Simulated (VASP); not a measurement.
Wanted: the native input for a VASP 6.6.1 run.

```yaml
Task: relaxation of cell and atoms
Functional: PBE
Potentials_or_basis: VASP PAW PBE potentials, release 64 (Mg, Be)
Cutoff: 600 eV
k_mesh: 6 × 6 × 6
Occupations: gaussian, width 0.2 eV
Spin: no spin polarisation
Dipole_correction: no
Further_INCAR_settings: ALGO = Fast; EDIFF = 1e-07; IBRION = 2; EDIFFG = -0.025; NSW = 80; ISIF = 3
```

The structure of Mg3Be lies in POSCAR:

```
Mg3Be
1.0
   -3.2663431452      0.0145132423     -3.3690961695
   -3.1861811533     -3.3100010365     -0.0656487496
   -6.4688855944      3.4721730738      3.2907822312
Mg Be
6 2
Direct
    0.8509174508      0.8755820584      0.3724312768
    0.3849202378      0.3353437065      0.8814639280
    0.6600232652      0.6640055592      0.1002057453
    0.0882280723      0.1403780295      0.6351933273
    0.9551798936      0.9913372571      0.0191242372
    0.4974212001      0.5147819679      0.5069347969
    0.2731203493      0.2649430503      0.2351311458
    0.7901895307      0.7136283710      0.7495155426
```

The input as run:

INCAR

```
ALGO     = Fast           # electronic algorithm
EDIFF    = 1E-7           # SCF threshold, eV
EDIFFG   = -0.025         # ionic threshold
ENCUT    = 600            # plane-wave cutoff, eV
GGA      = PE             # functional
IBRION   = 2              # ionic algorithm
ISIF     = 3              # what is computed and relaxed
ISMEAR   = 0              # smearing method
LASPH    = T              # aspherical terms in the spheres
LCHARG   = F              # write CHGCAR
LREAL    = F              # projectors in reciprocal space
LWAVE    = F              # write WAVECAR
NELM     = 100            # most SCF steps
NSW      = 80             # ionic steps
PREC     = Accurate       # precision mode
SIGMA    = 0.2            # smearing width, eV
```

KPOINTS

```
k-points
0
Gamma
  6 6 6
```

Potentials or basis: VASP PAW PBE potentials, release 64 (Mg, Be).

The run is started by

```console
$ cat potpaw_PBE.64/Mg/POTCAR potpaw_PBE.64/Be/POTCAR > POTCAR
$ mpirun -np 1 vasp_std > vasp.out
```

It gave:

| Quantity | Value |
| --- | --- |
| Relaxed volume | 18.63 Å³/atom |
| Relaxed cell | a = 4.468 Å, b = 4.883 Å, c = 8.014 Å, α = 80.79°, β = 73.67°, γ = 62.74° |
| Space group after relaxing (to 0.1 Å) | I4/mmm (No. 139) |
| Energy gained by relaxing | 93.9 meV/atom |
| Ionic steps | 26 |
| Pressure after relaxing | 0.0 GPa |
| Largest force after relaxing | 0.024 eV/Å |
| Band gap on the k mesh | zero (bands 8 and 9 overlap by 1.66 eV) |

Run time: 27 min on 1 thread of Intel(R) Xeon(R) 6975P-C (Granite Rapids), with other jobs on the host, peak memory 0.53 GiB.
